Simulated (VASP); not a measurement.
# Al4CN4 in VASP: notebook, part 2 of 2

VASP 6.6.1. Earlier steps stand in the parts before.

### Step 3. Single point, LDA, collinear spin

INCAR reads:

```
  ALGO = Normal
  DIPOL = 0.5 0.5 0.365
  EDIFF = 1E-7
  ENCUT = 520
  GGA = CA
  IDIPOL = 3
  ISIF = 2
  ISMEAR = 0
  ISPIN = 2
  LASPH = T
  LCHARG = T
  LDIPOL = T
  LELF = T
  LORBIT = 11
  LREAL = F
  LVACPOTAV = T
  LVHAR = T
  LWAVE = F
  MAGMOM = 0 0 0 0 0 0 0 0 2
  NBANDS = 32
  NELM = 150
  PREC = Accurate
  SIGMA = 0.05
```

KPOINTS reads:

```
k-points
0
Gamma
  9 9 1
```

POSCAR reads:

```
Al4CN4
1.0
    3.0886572978      0.0000000000      0.0000000000
   -1.5443286489      2.6748556835      0.0000000000
    0.0000000000      0.0000000000     23.4417423460
N Al C
4 4 1
Direct
    0.3333333333      0.6666666667      0.1706357804
    0.6666666667      0.3333333333      0.2760679086
    0.3333333333      0.6666666667      0.3837737194
    0.6666666667      0.3333333333      0.4878740814
    0.6666666667      0.3333333333      0.1955203112
    0.3333333333      0.6666666667      0.3009524394
    0.6666666667      0.3333333333      0.4041582755
    0.3333333333      0.6666666667      0.5094221312
    0.6666666667      1.3333333333      0.5555500797
```

Potentials or basis: VASP PAW LDA potentials, release 64 (N, Al, C).

The run is started by

```sh
cat potpaw_LDA.64/N/POTCAR potpaw_LDA.64/Al/POTCAR potpaw_LDA.64/C/POTCAR > POTCAR
mpirun -np 1 vasp_std > vasp.out
```

OUTCAR:

```text
EDIFF = 1E-7
   ENCUT = 520
   GGA = CA
   ISIF = 2
   ISMEAR = 0
   ISPIN = 2
   LASPH = T
   LORBIT = 11
   LREAL = F
   NELM = 150
   PREC = Accurate

 ion  position               nearest neighbor table
   1  0.333  0.667  0.171-   5 1.88   5 1.88   5 1.88
   2  0.667  0.333  0.276-   6 1.88   6 1.88   6 1.88   5 1.89
   3  0.333  0.667  0.384-   7 1.85   7 1.85   7 1.85   6 1.94
   4  0.667  0.333  0.488-   9 1.59   8 1.85   8 1.85   8 1.85   7 1.96
   5  0.667  0.333  0.196-   1 1.88   1 1.88   1 1.88   2 1.89   6 3.05   6 3.05   6 3.05
   6  0.333  0.667  0.301-   2 1.88   2 1.88   2 1.88   3 1.94   7 3.01   7 3.01   7 3.01   5 3.05
                             5 3.05   5 3.05
   7  0.667  0.333  0.404-   3 1.85   3 1.85   3 1.85   4 1.96   6 3.01   6 3.01   6 3.01   8 3.04
                             8 3.04   8 3.04
[... 1043 lines left out ...]
 -----------------------------------------------------------------------------------
    total drift:                               -0.000000     -0.000000      0.000681

  FREE ENERGIE OF THE ION-ELECTRON SYSTEM (eV)
  ---------------------------------------------------
  free  energy   TOTEN  =       -67.1497957852 eV

  energy  without entropy=      -67.1441561364  energy(sigma->0) =      -67.14697596

 vacuum level on the upper side and lower side of the slab         6.181         7.693

 total charge

# of ion       s       p       d       tot
------------------------------------------
    1        1.244   2.436   0.000   3.680
    2        1.221   2.610   0.000   3.831
    3        1.216   2.636   0.000   3.852
    4        1.231   2.642   0.000   3.874
    5        0.382   0.457   0.000   0.840
    6        0.375   0.456   0.000   0.831
    7        0.378   0.458   0.000   0.835
    8        0.345   0.488   0.000   0.833
    9        0.978   1.259   0.000   2.236
--------------------------------------------------
tot          7.370  13.442   0.000  20.812

 magnetization (x)

# of ion       s       p       d       tot
------------------------------------------
    1       -0.000  -0.007   0.000  -0.007
    2        0.000   0.001   0.000   0.001
    3        0.000   0.001   0.000   0.001
    4        0.000   0.019   0.000   0.019
    5        0.000  -0.000   0.000  -0.000
    6       -0.000   0.000   0.000  -0.000
    7       -0.000  -0.000   0.000  -0.000
    8       -0.000   0.003   0.000   0.003
    9        0.008   0.099   0.000   0.106
--------------------------------------------------
tot          0.007   0.114   0.000   0.122
```

stdout:

```text
POSCAR found type information on POSCAR N AlC
 POSCAR found :  3 types and       9 ions
 scaLAPACK will be used
 LDA part: xc-table for (Slater(with rela. corr.)+CA(PZ))
 , standard interpolation
 POSCAR, INCAR and KPOINTS ok, starting setup
 FFT: planning ... GRIDC
 FFT: planning ... GRID_SOFT
 FFT: planning ... GRID
 WAVECAR not read
 entering main loop
 -----------------------------------------------------------------------------
|                                                                             |
|           W    W    AA    RRRRR   N    N  II  N    N   GGGG   !!!           |
|           W    W   A  A   R    R  NN   N  II  NN   N  G    G  !!!           |
|           W    W  A    A  R    R  N N  N  II  N N  N  G       !!!           |
|           W WW W  AAAAAA  RRRRR   N  N N  II  N  N N  G  GGG   !            |
|           WW  WW  A    A  R   R   N   NN  II  N   NN  G    G                |
|           W    W  A    A  R    R  N    N  II  N    N   GGGG   !!!           |
|                                                                             |
|     Did not find any points to average over, which means that no vacuum     |
|     field-free region was found. Please increase the size of  your cell     |
|     in the dimension of the dipole correction to obtain accurate            |
|     workfunction values.                                                    |
|                                                                             |
 -----------------------------------------------------------------------------
```

Run time: 4.6 min. Hardware: 1 thread of AMD EPYC 9R45 (Zen 5), shared host; peak memory 0.3 GiB.

What came out:

* Free energy: -67.1498 eV
* Largest force: 3.206 eV/Å
* Net moment: 0.22 μB per cell
* Site moments: N -0.01, +0.00, +0.02 (each value once); Al -0.00, +0.00 (each value once); C +0.11 μB
* Valence electrons inside the program's atomic spheres: N 3.68, 3.83, 3.85, 3.87; Al 0.84, 0.83 (each value once); C 2.24

Forces on the atoms (eV/Å):
```
N    0.000  0.000  2.098
N    0.000  0.000  2.073
N    0.000  0.000 -0.015
N    0.000  0.000 -3.027
Al   0.000  0.000 -2.753
Al   0.000  0.000 -1.487
Al   0.000  0.000 -0.160
Al   0.000  0.000  3.206
C    0.000  0.000  0.064
```

Levels at points of the mesh, in eV from the Fermi level:
Spin up:
| k point | band 14 | band 15 | band 16 | band 17 | band 18 | band 19 | band 20 | band 21 | band 22 | band 23 |
| --- | --- | --- | --- | --- | --- | --- | --- | --- | --- | --- |
| (0.00, 0.00, 0.00) | -2.04 | -0.76 | 0.13 | 0.13 | 1.37 | 1.37 | 1.88 | 2.65 | 4.28 | 4.89 |
Spin down:
```
           k point  band 15  band 16  band 17  band 18  band 19  band 20  band 21  band 22
(0.00, 0.00, 0.00)    -0.76     0.11     0.11     1.62     1.62     1.91     2.68     4.33
```

### Step 4. Single point, LDA, collinear spin

INCAR reads:

```
SYSTEM = Al4CN4
  ALGO = Normal
  DIPOL = 0.5 0.5 0.367
  EDIFF = 1E-7
  ENCUT = 520
  GGA = CA
  IDIPOL = 3
  ISIF = 2
  ISMEAR = 0
  ISPIN = 2
  LASPH = .TRUE.
  LCHARG = .TRUE.
  LDIPOL = .TRUE.
  LELF = .TRUE.
  LORBIT = 11
  LREAL = .FALSE.
  LVACPOTAV = .TRUE.
  LVHAR = .TRUE.
  LWAVE = .FALSE.
  MAGMOM = 0 0 0 0 0 0 0 0 2
  NBANDS = 32
  NELM = 150
  PREC = Accurate
  SIGMA = 0.05
```

KPOINTS reads:

```
k-points
0
G
  9 9 1
  0 0 0
```

POSCAR, as its differences from that of step 3:

```diff
@@ -16,2 +16,2 @@
     0.3333333333      0.6666666667      0.5094221312
-    0.6666666667      1.3333333333      0.5555500797
+    1.0000000000      1.0000000000      0.5760084159
```

Potentials or basis: VASP PAW LDA potentials, release 64 (N, Al, C).

The run is started by

```sh
cat potpaw_LDA.64/N/POTCAR potpaw_LDA.64/Al/POTCAR potpaw_LDA.64/C/POTCAR > POTCAR
mpirun -np 1 vasp_std > vasp.out
```

OUTCAR:

```text
SYSTEM = Al4CN4
   EDIFF = 1E-7
   ENCUT = 520
   GGA = CA
   ISIF = 2
   ISMEAR = 0
   ISPIN = 2
   LASPH = .TRUE.
   LORBIT = 11
   LREAL = .FALSE.
   NELM = 150
   PREC = Accurate

 ion  position               nearest neighbor table
   1  0.333  0.667  0.171-   5 1.88   5 1.88   5 1.88
   2  0.667  0.333  0.276-   6 1.88   6 1.88   6 1.88   5 1.89
   3  0.333  0.667  0.384-   7 1.85   7 1.85   7 1.85   6 1.94
   4  0.667  0.333  0.488-   8 1.85   8 1.85   8 1.85   7 1.96
   5  0.667  0.333  0.196-   1 1.88   1 1.88   1 1.88   2 1.89   6 3.05   6 3.05   6 3.05
   6  0.333  0.667  0.301-   2 1.88   2 1.88   2 1.88   3 1.94   7 3.01   7 3.01   7 3.01   5 3.05
                             5 3.05   5 3.05
   7  0.667  0.333  0.404-   3 1.85   3 1.85   3 1.85   4 1.96   6 3.01   6 3.01   6 3.01   8 3.04
                             8 3.04   8 3.04
   8  0.333  0.667  0.509-   4 1.85   4 1.85   4 1.85   9 2.37   9 2.37   9 2.37   7 3.04   7 3.04
[... 1042 lines left out ...]
 -----------------------------------------------------------------------------------
    total drift:                               -0.000000     -0.000000      0.000612

  FREE ENERGIE OF THE ION-ELECTRON SYSTEM (eV)
  ---------------------------------------------------
  free  energy   TOTEN  =       -66.2250860600 eV

  energy  without entropy=      -66.2138762744  energy(sigma->0) =      -66.21948117

 vacuum level on the upper side and lower side of the slab         6.026         7.195

 total charge

# of ion       s       p       d       tot
------------------------------------------
    1        1.244   2.436   0.000   3.680
    2        1.219   2.615   0.000   3.833
    3        1.215   2.636   0.000   3.852
    4        1.228   2.596   0.000   3.824
    5        0.382   0.458   0.000   0.840
    6        0.374   0.456   0.000   0.831
    7        0.381   0.467   0.000   0.848
    8        0.370   0.440   0.000   0.810
    9        1.004   1.043   0.000   2.047
--------------------------------------------------
tot          7.418  13.146   0.000  20.564

 magnetization (x)

# of ion       s       p       d       tot
------------------------------------------
    1       -0.000  -0.007   0.000  -0.007
    2        0.000  -0.000   0.000  -0.000
    3        0.001   0.004   0.000   0.005
    4        0.008   0.064   0.000   0.072
    5        0.000  -0.000   0.000  -0.000
    6        0.000   0.000   0.000   0.001
    7        0.002   0.002   0.000   0.004
    8       -0.002   0.006   0.000   0.005
    9        0.025   0.460   0.000   0.486
--------------------------------------------------
tot          0.035   0.530   0.000   0.564
```

Wall time 4.6 min (1 thread of AMD EPYC 9R45 (Zen 5), shared host); peak memory 0.3 GiB.

What came out:

| Quantity | Value |
| --- | --- |
| Free energy | -66.2251 eV |
| Largest force | 2.346 eV/Å |
| Net moment | 1.06 μB per cell |
| Site moments | N -0.01, -0.00, +0.01, +0.07; Al -0.00, +0.00, +0.01 (each value once); C +0.49 μB |
| Valence electrons inside the program's atomic spheres | N 3.68, 3.83, 3.85, 3.82; Al 0.84, 0.83, 0.85, 0.81; C 2.05 |

Forces on the atoms (eV/Å):
```
N    0.000  0.000  1.921
N    0.000  0.000  1.274
N    0.000  0.000 -0.915
N    0.000  0.000 -1.891
Al   0.000  0.000 -2.346
Al   0.000  0.000 -0.664
Al   0.000  0.000  1.031
Al   0.000  0.000  1.613
C    0.000  0.000 -0.023
```

Caveat: a moment this small can come from the mesh or the smearing.

### Step 5. The runs side by side

```csv
cell,gap on the mesh (eV),moment (μB),largest force (eV/Å)
"as given, atomic positions A",none,0.97,2.33
"as given, atomic positions B",none,0.22,3.21
"as given, atomic positions C",none,1.06,2.35
```

Alike in all rows: task single point; level LDA; potentials or basis VASP PAW LDA potentials, release 64 (N, Al, C); spin collinear; k mesh 9 × 9 × 1; cutoff (eV) 520; smearing gaussian 0.05 eV.

Caveats: a moment this small can come from the mesh or the smearing (at least some runs).

Total energies depend on the potentials used, so only differences within one code and one set of settings carry meaning.
